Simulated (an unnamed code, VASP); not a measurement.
One calculation of Sn2TeO3, two programs

```
Sn Te O
1.0
     2.40769    1.39008    5.27737
    -2.40769    1.39008    5.27737
     0.00000   -2.78016    5.27737
Sn Te O
2 1 3
Cartesian
  0.0000 0.0000 4.0270
  0.0000 0.0000 11.8052
  0.0000 0.0000 7.9161
  0.0000 0.0000 0.0000
  0.0000 0.0000 1.8375
  0.0000 0.0000 13.9946
```

Alike in both runs: functional PBE; k mesh 3 × 3 × 3; occupations gaussian, width 0.15 eV; no spin polarisation.

The unnamed code relaxed the structure, and its values are those at the end. VASP's run is a single point on that final structure, the one shown.

```csv
,VASP,unnamed code
version,VASP 6.6.1,unnamed code
potentials or method,"VASP PAW PBE potentials, release 64 (Sn_d, Te, O)","scalar-relativistic, plane waves, PAW"
plane-wave cutoff (eV),600,420
valence electrons in the cell,52,62
```

```csv
,VASP,unnamed code,unnamed code less VASP
gap on the k mesh at the Fermi level (eV),none,none,-
pressure (GPa),-0.2,0.0,+0.12
rms of the force components (eV/Å),0.022,0.007,-0.0149
```

A gap of «none» marks a metal or a gap that the smearing closes. VASP's potentials hold 52 valence electrons a cell and the unnamed code's 62, so a difference there can come from the potentials and not from the codes.

The k mesh is coarse, so the values compare programs but aren't converged. Spin-orbit coupling is off throughout.

How long it took:

- unnamed code: 47 s of wall time on 1 thread of an Arm Neoverse V1, started by `dft run input.yaml --threads 1 --pin off --max-ram 2560MiB --backend cpu --events-out ev --progress --plain --runs-dir out`.

Each run was timed once on a shared host, so it is rough. The unnamed code's time covers its whole relaxation, of 17 steps. The unnamed code was a development build. These times show the scale of the cost.
